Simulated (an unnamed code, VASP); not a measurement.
**Hf3TiN3: VASP beside the unnamed code**

INCAR

```
PREC = Accurate
ENCUT = 600
EDIFF = 1E-7
ISMEAR = 0
SIGMA = 0.2
LREAL = False
LASPH = True
NELM = 150
ALGO = Normal
ISIF = 3
LWAVE = False
LCHARG = False
ISPIN = 2
MAGMOM = 0 0 0 1 0 0 0
LORBIT = 11
LMAXMIX = 4
GGA = PE
IBRION = 2
NSW = 36
EDIFFG = -0.08
```

KPOINTS

```
regular mesh
0
Gamma
  4 4 4
```

File POSCAR:

```
Hf3TiN3
1.0
    4.7386315000      0.0000000000      0.0000000000
    0.0000000000      4.7386315000      0.0000000000
    0.0000000000      0.0000000000      4.7386315000
Hf Ti N
3 1 3
Direct
    0.0000000000      0.5000000000      0.5000000000
    0.5000000000      0.0000000000      0.5000000000
    0.5000000000      0.5000000000      0.0000000000
    0.0000000000      0.0000000000      0.0000000000
    0.5000000000      0.0000000000      0.0000000000
    0.0000000000      0.5000000000      0.0000000000
    0.0000000000      0.0000000000      0.5000000000
```

Input for the unnamed code:

```yaml
crystal:
  lattice:
    - [4.7386315, 0.0, 0.0]
    - [0.0, 4.7386315, 0.0]
    - [0.0, 0.0, 4.7386315]
  atoms:
    - { symbol: Hf, position: [0.0, 0.5, 0.5] }
    - { symbol: Hf, position: [0.5, 0.0, 0.5] }
    - { symbol: Hf, position: [0.5, 0.5, 0.0] }
    - { symbol: Ti, position: [0.0, 0.0, 0.0], spin: 1.0 }
    - { symbol: "N", position: [0.5, 0.0, 0.0] }
    - { symbol: "N", position: [0.0, 0.5, 0.0] }
    - { symbol: "N", position: [0.0, 0.0, 0.5] }
basis:
  ecutwfc: 420
kpoints:
  mp_grid: { grid: [4, 4, 4] }
hamiltonian:
  xc: pbe
scf:
  occupations: { method: gaussian, width: 0.2 }
  lower_state_search: "off"
output:
  forces: true
  stress: true
  eigenvalues: true
  populations: true
magnetization:
  spin_polarized: true
relax:
  adjacent_minimum: "off"
  f_tol: 0.08
  max_steps: 16
  cell: { stress_tol: 0.8 }
```

Alike in both runs: task relaxation of cell and atoms; functional PBE; k mesh 4 × 4 × 4; occupations gaussian, width 0.2 eV; collinear spin.

```csv
,VASP,unnamed code
version,VASP 6.6.1,unnamed code
potentials or method,"VASP PAW PBE potentials, release 64 (Hf_pv, Ti_sv, N)","scalar-relativistic, plane waves, PAW"
plane-wave cutoff (eV),600,420
valence electrons in the cell,57,105
```

The unnamed code gave:

* gap on the k mesh at the Fermi level, each at its own relaxed structure (eV): none
* net moment per atom (μB): 0.00
* relaxed volume (Å³/atom): 12.79
* relaxed length of the cell vector where the two differ most in proportion (Å): 4.474

Problem. Which values does VASP return?

Solution. gap on the k mesh at the Fermi level, each at its own relaxed structure (eV): none; net moment per atom (μB): 0.00; relaxed volume (Å³/atom): 12.74; relaxed length of the cell vector where the two differ most in proportion (Å): 4.468.

A gap of «none» marks a metal or a gap that the smearing closes. VASP's potentials hold 57 valence electrons a cell and the unnamed code's 105, so a difference there can come from the potentials and not from the codes. The unnamed code's warnings: seeded moment not kept.

Spin-orbit coupling is off throughout. Noted on VASP's run: the volume moved by over 15 %.

Cost of the runs:

|  | VASP | unnamed code |
| --- | --- | --- |
| wall time | not given | 70 s |
| run on | 1 core | 1 thread |
| processor | Intel Xeon Platinum 8259CL (Skylake/Cascade Lake) | Arm Neoverse V2 |
| launch command | `mpirun -np 1 vasp_std > vasp.out` | `dft run input.yaml --threads 1 --pin off --max-ram 2560MiB --backend cpu --events-out ev --progress --plain --runs-dir out` |

Each time is that of a single run on a host shared with other jobs, which can slow it. The unnamed code's time covers its whole relaxation, of 5 steps. The unnamed code was a development build.
